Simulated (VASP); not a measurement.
Wanted: the native input for a VASP 6.6.1 run.

```
Task                   : single point
Functional             : r2SCAN
Dispersion             : D3(BJ)
Potentials or basis    : VASP PAW PBE potentials, release 64 (O, C, S)
Cutoff                 : 580 eV
k mesh                 : 1 × 1 × 1
Occupations            : fermi-dirac, width 0.02 eV
Spin                   : no spin polarisation
Dipole correction      : no
Further INCAR settings : ALGO = Normal; EDIFF = 1e-06; NBANDS = 82
```

CSO:

```
O C S
1.0
     9.00576    0.00000    0.00000
     0.00000    9.00576    0.00000
     0.00000    0.00000    9.00576
O C S
8 8 8
Direct
  0.80485 0.99444 0.03661
  0.52521 0.49443 0.98328
  0.44746 0.85073 0.53452
  0.27588 0.37025 0.72695
  0.22228 0.47258 0.16841
  0.58463 0.18201 0.68418
  0.03616 0.56127 0.88961
  0.46881 0.26926 0.22647
  0.83396 0.99494 0.16221
  0.59414 0.55045 0.07479
  0.39154 0.81886 0.64007
  0.23594 0.29008 0.63767
  0.15331 0.52032 0.27158
  0.60200 0.31027 0.66178
  0.97972 0.44219 0.90425
  0.43342 0.18212 0.14204
  0.83992 0.02191 0.33931
  0.69461 0.61612 0.19855
  0.31001 0.78776 0.79585
  0.20032 0.17688 0.51579
  0.07464 0.59049 0.40014
  0.64421 0.46868 0.60328
  0.91111 0.29118 0.92661
  0.39207 0.07038 0.01972
```

The input as run:

POSCAR

```
CSO
1.0
    9.0057580000      0.0000000000      0.0000000000
    0.0000000000      9.0057580000      0.0000000000
    0.0000000000      0.0000000000      9.0057580000
O C S
8 8 8
Direct
    0.8048517404     -0.0055631075      0.0366099111
    0.5252084278      0.4944281203     -0.0167226346
    0.4474581707      0.8507334974      0.5345246896
    0.2758790543      0.3702520099      0.7269460272
    0.2222800124      0.4725754345      0.1684144744
    0.5846259693      0.1820057790      0.6841844962
    1.0361593105      0.5612742425      0.8896086259
    0.4688111761      0.2692610661      0.2264662231
    0.8339553428     -0.0050634272      0.1622073345
    0.5941421033      0.5504478357      0.0747854872
    0.3915383913      0.8188649973      0.6400682763
    0.2359379410      0.2900810792      0.6376698108
    0.1533130248      0.5203226647      0.2715818036
    0.6020037403      0.3102681640      0.6617766100
    0.9797176429      0.4421948713      0.9042548112
    0.4334227058      0.1821168190      0.1420424577
    0.8399181946      0.0219082058      0.3393051423
    0.6946111588      0.6161169332      0.1985507494
    0.3100127718      0.7877626736      0.7958463907
    0.2003162865      0.1768757277      0.5157922298
    0.0746411351      0.5904888850      0.4001439968
    0.6442100709      0.4686779281      0.6032807011
    0.9111059835      0.2911803759      0.9266071773
    0.3920713837      0.0703771965      0.0197207165
```

INCAR.step1

```
SYSTEM = CSO
  PREC = Accurate
  ENCUT = 580
  ISMEAR = -1
  SIGMA = 0.02
  LREAL = .FALSE.
  LASPH = .TRUE.
  NELM = 120
  NBANDS = 82
  GGA = PE
  ALGO = Normal
  EDIFF = 1E-5
  LWAVE = .TRUE.
  LCHARG = .FALSE.
  GGA_COMPAT = .FALSE.
```

INCAR.step2

```
SYSTEM = CSO
  PREC = Accurate
  ENCUT = 580
  EDIFF = 1E-6
  ISMEAR = -1
  SIGMA = 0.02
  LREAL = .FALSE.
  LASPH = .TRUE.
  NELM = 120
  ALGO = Normal
  ISIF = 2
  LWAVE = .FALSE.
  LCHARG = .FALSE.
  METAGGA = R2SCAN
  LMIXTAU = .TRUE.
  IVDW = 12
  VDW_S6 = 1.0
  VDW_S8 = 0.78981345
  VDW_A1 = 0.49484001
  VDW_A2 = 5.73083694
  NBANDS = 82
  ISTART = 1
  GGA_COMPAT = .FALSE.
```

KPOINTS

```
Automatic mesh
0
G
  1 1 1
  0 0 0
```

Potentials or basis: VASP PAW PBE potentials, release 64 (O, C, S).

The run is started by

```console
$ cat potpaw_PBE.64/O/POTCAR potpaw_PBE.64/C/POTCAR potpaw_PBE.64/S/POTCAR > POTCAR
$ cp INCAR.step1 INCAR
$ mpirun -np 1 vasp_gam > vasp.out
$ cp INCAR.step2 INCAR
$ mpirun -np 1 vasp_gam > vasp.out
```

It gave:

* Pressure: 0.7 GPa
* Largest force: 8.230 eV/Å
* Dispersion energy per atom: -0.037 eV

Caveat: the k points lie up to 0.70 Å⁻¹ apart; the PAW data sets were made with another functional, which shifts forces and pressure a little.

It took 9.5 min on 1 thread of Intel Xeon 8481C, with other jobs on the host, peak memory 0.83 GiB.
